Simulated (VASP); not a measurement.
# Si (I4/mmm) in VASP: single point with r2SCAN

Aim: the single point of Si with r2SCAN.

All numbers are computed with VASP 6.6.1; they aren't measurements. Logs are shortened: lines on timing, memory, paths and dates and some standing lists are left out, and cuts for length are marked.

## 1. The cell of the first run

Symmetry: I4/mmm, No. 139, tetragonal system. The conventional cell has a = 6.651 Å, b = 6.651 Å, c = 3.845 Å, α = 90.00°, β = 90.00°, γ = 90.00°. Within 3.1 Å of Si (site symmetry m2m) lie 4 Si at 2.34 to 2.38 Å.

## 2. Single point, r2SCAN

POSCAR reads:

```
Si
1.0
   -3.3254442900      3.3254442900      1.9223856600
    3.3254442900     -3.3254442900      1.9223856600
    3.3254442900      3.3254442900     -1.9223856600
Si
4
Direct
    0.1788010600      0.1788010600      0.3576021200
    0.8211989400      0.8211989400      0.6423978800
    0.1788010600      0.8211989400      0.0000000000
    0.8211989400      0.1788010600      0.0000000000
```

INCAR.step1 reads:

```
SYSTEM = Si
PREC = Accurate ; ENCUT = 550
ISMEAR = 0 ; SIGMA = 0.1
LREAL = .False. ; LASPH = .True.
NELM = 120 ; NBANDS = 16
GGA = PE ; ALGO = Normal
EDIFF = 1E-5 ; LWAVE = .True.
LCHARG = .False. ; GGA_COMPAT = .False.
```

INCAR.step2 reads:

```
SYSTEM = Si
PREC = Accurate ; ENCUT = 550
EDIFF = 1E-6 ; ISMEAR = 0
SIGMA = 0.1 ; LREAL = .False.
LASPH = .True. ; NELM = 120
ALGO = Normal ; ISIF = 2
LWAVE = .False. ; LCHARG = .True.
METAGGA = R2SCAN ; LMIXTAU = .True.
LELF = .True. ; LVHAR = .True.
NBANDS = 16 ; ISTART = 1
GGA_COMPAT = .False.
```

KPOINTS reads:

```
regular mesh
0
Gamma
  6 6 6
  0 0 0
```

Potentials or basis: VASP PAW PBE potentials, release 64 (Si).

Run with:

```bash
cat potpaw_PBE.64/Si/POTCAR > POTCAR
cp INCAR.step1 INCAR
mpirun -np 1 vasp_std > vasp.out
cp INCAR.step2 INCAR
mpirun -np 1 vasp_std > vasp.out
```

OUTCAR:

```text
SYSTEM = Si
   PREC = Accurate
   ENCUT = 550
   EDIFF = 1E-6
   ISMEAR = 0
   LREAL = .False.
   LASPH = .True.
   NELM = 120
   ISIF = 2
   METAGGA = R2SCAN
   ISTART = 1

 ion  position               nearest neighbor table
   1  0.179  0.179  0.358-   2 2.34   2 2.34   3 2.38   4 2.38
   2  0.821  0.821  0.642-   1 2.34   1 2.34   4 2.38   3 2.38
   3  0.179  0.821  0.000-   4 2.34   4 2.34   2 2.38   1 2.38
   4  0.821  0.179  0.000-   3 2.34   3 2.34   2 2.38   1 2.38

  LATTYP: Found a body centered tetragonal cell.
 ALAT       =     6.6508885800
 C/A-ratio  =     0.5780838566

  Lattice vectors:

 A1 = (  -3.3254442900,   3.3254442900,   1.9223856600)
 A2 = (   3.3254442900,  -3.3254442900,   1.9223856600)
 A3 = (   3.3254442900,   3.3254442900,  -1.9223856600)

Analysis of symmetry for initial positions (statically):
=====================================================================
 Subroutine PRICEL returns:
 Original cell was already a primitive cell.

 Routine SETGRP: Setting up the symmetry group for a
 body centered tetragonal supercell.

 Subroutine GETGRP returns: Found 16 space group operations
 (whereof 16 operations were pure point group operations)
 out of a pool of 16 trial point group operations.

The static configuration has the point symmetry D_4h.

Analysis of symmetry for dynamics (positions and initial velocities):
=====================================================================
 Subroutine PRICEL returns:
 Original cell was already a primitive cell.

 Routine SETGRP: Setting up the symmetry group for a
 body centered tetragonal supercell.

 Subroutine GETGRP returns: Found 16 space group operations
 (whereof 16 operations were pure point group operations)
 out of a pool of 16 trial point group operations.

The dynamic configuration has the point symmetry D_4h.

 Subroutine INISYM returns: Found 16 space group operations
 (whereof 16 operations are pure point group operations),
 and found     1 'primitive' translations

----------------------------------------------------------------------------------------

                                     Primitive cell

  volume of cell :      85.0354

  direct lattice vectors                    reciprocal lattice vectors
    -3.325444290  3.325444290  1.922385660     0.000000000  0.150355849  0.260093492
     3.325444290 -3.325444290  1.922385660     0.150355849  0.000000000  0.260093492
     3.325444290  3.325444290 -1.922385660     0.150355849  0.150355849  0.000000000

  length of vectors
     5.080622607  5.080622607  5.080622607     0.300425542  0.300425542  0.212635281

  position of ions in fractional coordinates (direct lattice)
     0.178801060  0.178801060  0.357602120
     0.821198940  0.821198940  0.642397880
     0.178801060  0.821198940  0.000000000
     0.821198940  0.178801060  0.000000000

  ion indices of the primitive-cell ions
   primitive index   ion index
                 1           1
                 2           2
                 3           3
                 4           4

----------------------------------------------------------------------------------------

 KPOINTS: regular mesh

Automatic generation of k-mesh.
 Grid dimensions read from file:
 generate k-points for:    6    6    6

 Generating k-lattice:

  Cartesian coordinates                     Fractional coordinates (reciprocal lattice)
     0.000000000  0.025059308  0.043348915     0.166666667  0.000000000 -0.000000000
     0.025059308  0.000000000  0.043348915     0.000000000  0.166666667 -0.000000000
     0.025059308  0.025059308  0.000000000     0.000000000  0.000000000  0.166666667

  Length of vectors
     0.050070924  0.050070924  0.035439214

  Shift w.r.t. Gamma in fractional coordinates (k-lattice)
     0.000000000  0.000000000  0.000000000

 Subroutine IBZKPT returns following result:
 ===========================================

 Found     30 irreducible k-points:

 Following reciprocal coordinates:
            Coordinates               Weight
  0.000000  0.000000  0.000000      1.000000
  0.166667  0.000000  0.000000      8.000000
  0.333333  0.000000  0.000000      8.000000
  0.500000  0.000000  0.000000      4.000000
  0.166667  0.166667  0.000000      8.000000
  0.333333  0.166667 -0.000000     16.000000
[... 16 lines left out ...]
 -0.333333 -0.333333  0.166667      8.000000
 -0.166667 -0.333333  0.166667      8.000000
 [... further k-points ...]
   k-points           NKPTS =     30   k-points in BZ     NKDIM =     30   number of bands    NBANDS=     16
   number of dos      NEDOS =    301   number of ions     NIONS =      4
   total plane-waves  NPLWV =  64000
   dimension x,y,z NGX =    40 NGY =   40 NGZ =   40
   dimension x,y,z NGXF=    80 NGYF=   80 NGZF=   80
   ions per type =               4
   NGX,Y,Z   is equivalent  to a cutoff of  13.09, 13.09, 13.09 a.u.
   NGXF,Y,Z  is equivalent  to a cutoff of  26.18, 26.18, 26.18 a.u.
 SYSTEM =  Si
   PREC   = accura    normal or accurate (medium, high low for compatibility)
   ISTART =      1    job   : 0-new  1-cont  2-samecut
   ICHARG =      0    charge: 1-file 2-atom 10-const
   ISPIN  =      1    spin polarized calculation?
   LNONCOLLINEAR =      F non collinear calculations
   LSORBIT =      F    spin-orbit coupling
   LASPH  =      T    aspherical Exc in radial PAW
   ENCUT  =  550.0 eV  40.42 Ry    6.36 a.u.   9.72  9.72  9.72*2*pi/ulx,y,z
   NELM   =    120;   NELMIN=  2; NELMDL=  0     # of ELM steps
   EDIFF  = 0.1E-05   stopping-criterion for ELM
   LREAL  =      F    real-space projection
   EDIFFG = 0.1E-04   stopping-criterion for IOM
   NSW    =      0    number of steps for IOM
   IBRION =     -1    ionic relax: 0-MD 1-quasi-New 2-CG
   NFREE  =      0    steps in history (QN), initial steepest desc. (CG)
   ISIF   =      2    stress and relaxation
   ISYM   =      2    0-nonsym 1-usesym 2-fastsym
   POTIM  = 0.5000    time-step for ionic-motion
   TEBEG  =    0.0;   TEEND  =   0.0 temperature during run
   PSTRESS=    0.0 pullay stress
   NELECT =      16.0000    total number of electrons
   NUPDOWN=      -1.0000    fix difference up-down
   EMIN   =  10.00;   EMAX   =-10.00  energy-range for DOS
   EFERMI =   0.00;   METHOD = LEGACY
   ISMEAR =     0;   SIGMA  =   0.10  broadening in eV -4-tet -1-fermi 0-gaus
   EFERMI_NEDOS =   21; number of points for ismear=-14 and -15
   IALGO  =     38    algorithm
   IMIX   =      4    mixing-type and parameters
     AMIX     =   0.40;   BMIX     =  1.00
     AMIX_MAG =   1.60;   BMIX_MAG =  1.00
  volume/ion in A,a.u.               =      21.26       143.46
  Fermi-wavevector in a.u.,A,eV,Ry     =   0.938098  1.772748 11.973506  0.880028
  Thomas-Fermi vector in A             =   2.065276
   LORBIT       =      0    0 simple, 1 ext, 2 COOP (PROOUT), +10 PAW based schemes
   METAGGA = R2SCAN    functional components
   LHFCALC =     F    Hartree Fock is set to
   AEXX    =    0.0000 exact exchange contribution
   IVDW    =     0    specifies the selected vdW correction
   LEPSILON=     F    determine dielectric tensor
   LRPA    =     F    only Hartree local field effects (RPA)
 non-spin polarized calculation
 Gauss-broadening in eV      SIGMA  =   0.10
  energy-cutoff  :      550.00
  volume of cell :       85.04
 maximum number of plane-waves:      2519
   NGX = 19   NGY = 19   NGZ = 19

 number of electron      16.0000000 magnetization

 Free energy of the ion-electron system (eV)
  ---------------------------------------------------
  ext. energy  EPLUGINS =         0.00000000
  ---------------------------------------------------
  free energy    TOTEN  =       -34.62143221 eV

  energy without entropy =      -34.62141634  energy(sigma->0) =      -34.62142428

 E-fermi :   5.5792     XC(G=0):  -9.5329

 val. band max:        5.3746172765   @ k =   0.5000   0.5000   0.5000
 cond. band min:       5.7838755425   @ k =  -0.1667  -0.1667   0.1667
 fundamental gap:      0.4092582660
 Fermi energy:         5.5792463199

 k-point     1 :       0.0000    0.0000    0.0000
  band No.  band energies     occupation
      1      -7.2599      2.00000
      2      -2.7950      2.00000
      3      -0.4332      2.00000
      4      -0.4332      2.00000
      5       1.4288      2.00000
      6       3.7825      2.00000
[... 8 lines left out ...]
     15      11.1473      0.00000
     16      12.8852      0.00000

 k-point     2 :       0.1667    0.0000    0.0000
  band No.  band energies     occupation
      1      -6.9391      2.00000
      2      -2.8406      2.00000
      3      -0.8407      2.00000
      4      -0.0501      2.00000
      5       1.6338      2.00000
      6       2.4200      2.00000
[... 8 lines left out ...]
     15      10.6585      0.00000
     16      13.5109      0.00000

 k-point     3 :       0.3333    0.0000    0.0000
  band No.  band energies     occupation
      1      -6.0394      2.00000
      2      -2.7026      2.00000
      3      -2.0756      2.00000
      4      -0.3561      2.00000
      5       1.0759      2.00000
      6       1.7805      2.00000
[... 8 lines left out ...]
     15      12.5149      0.00000
     16      12.5774      0.00000

 k-point     4 :       0.5000    0.0000    0.0000
  band No.  band energies     occupation
      1      -5.1835      2.00000
      2      -3.2142      2.00000
      3      -2.4391      2.00000
      4      -1.0225      2.00000
      5       0.8030      2.00000
      6       1.7511      2.00000
[... 8 lines left out ...]
     15      11.3517      0.00000
     16      13.5830      0.00000
[... 324 lines left out ...]
 k-point    22 :      -0.1667    0.5000    0.1667
  band No.  band energies     occupation
      1      -5.2580      2.00000
      2      -3.5827      2.00000
      3      -3.1423      2.00000
      4       0.2296      2.00000
      5       0.7083      2.00000
      6       1.7736      2.00000
[... 8 lines left out ...]
     15      11.7345      0.00000
     16      12.3002      0.00000

 k-point    23 :      -0.3333   -0.3333    0.1667
  band No.  band energies     occupation
      1      -4.9000      2.00000
      2      -3.9688      2.00000
      3      -3.2688      2.00000
      4       0.0406      2.00000
      5       0.9737      2.00000
      6       1.4284      2.00000
[... 8 lines left out ...]
     15      11.7350      0.00000
     16      12.0343      0.00000

 k-point    24 :      -0.1667   -0.3333    0.1667
  band No.  band energies     occupation
      1      -5.2932      2.00000
      2      -2.8189      2.00000
      3      -2.6187      2.00000
      4      -0.5299      2.00000
      5       0.0564      2.00000
      6       2.2980      2.00000
[... 8 lines left out ...]
     15      11.4103      0.00000
     16      12.7148      0.00000

 [... further k-points ...]
[... 5 lines left out ...]
  --------------------------------------------------------------------------------------
  -------------------------------------------------------------------------------------
  Total       -0.0623929     -0.0623929     -0.0575991      0.0000000      0.0000000     -0.0000000
  in kB       -1.1755637     -1.1755637     -1.0852418      0.0000000      0.0000000     -0.0000000
  external PRESSURE =      -1.1454564 kB  Pullay stress =       0.0000000 kB

 VOLUME and BASIS-vectors are now :
 -----------------------------------------------------------------------------
  energy-cutoff  :      550.00
  volume of cell :       85.04
      direct lattice vectors                 reciprocal lattice vectors
    -3.325444290  3.325444290  1.922385660     0.000000000  0.150355849  0.260093492
     3.325444290 -3.325444290  1.922385660     0.150355849  0.000000000  0.260093492
     3.325444290  3.325444290 -1.922385660     0.150355849  0.150355849  0.000000000

 POSITION                                       TOTAL-FORCE (eV/Angst)
 -----------------------------------------------------------------------------------
      1.18919      1.18919     -0.00000         0.002007      0.002007     -0.000000
      2.13626      2.13626      1.92239        -0.002007     -0.002007      0.000000
      2.13626     -2.13626      1.92239        -0.002007      0.002007     -0.000000
     -2.13626      2.13626      1.92239         0.002007     -0.002007     -0.000000
 -----------------------------------------------------------------------------------
    total drift:                               -0.000000     -0.000000      0.000000

  FREE ENERGIE OF THE ION-ELECTRON SYSTEM (eV)
  ---------------------------------------------------
  free  energy   TOTEN  =       -34.6214322120 eV

  energy  without entropy=      -34.6214163444  energy(sigma->0) =      -34.62142428
```

Run time: 3.6 min. Hardware: 1 thread of Intel Xeon 8481C, shared host; peak memory 0.25 GiB.

What came out:

```
Free energy            : -34.6214 eV
Pressure               : -0.1 GPa
Band gap on the k mesh : 0.41 eV (least direct gap 0.59 eV)
```

Forces in eV/Å, atoms in the order of the input:
```
Si   0.002  0.002  0.000
Si  -0.002 -0.002  0.000
Si  -0.002  0.002  0.000
Si   0.002 -0.002  0.000
```

Levels at points of the mesh, in eV from the valence-band top:
| k point | band 5 | band 6 | band 7 | band 8 | band 9 | band 10 | band 11 | band 12 |
| --- | --- | --- | --- | --- | --- | --- | --- | --- |
| (0.00, 0.00, 0.00) | -3.95 | -1.59 | -1.59 | -0.60 | 1.57 | 1.87 | 1.87 | 2.53 |
| (0.50, 0.00, 0.00) | -4.57 | -3.62 | -2.52 | -1.52 | 1.03 | 2.68 | 3.30 | 3.77 |
| (0.50, 0.50, 0.00) | -3.00 | -2.12 | -1.95 | -1.73 | 1.89 | 2.15 | 2.17 | 4.35 |
| (0.50, 0.50, 0.50) | -3.11 | -0.25 | 0.00 | 0.00 | 0.59 | 3.76 | 3.82 | 4.29 |

Caveat: the PAW data sets were made with another functional, which shifts forces and pressure a little. A k mesh can miss the band edges.
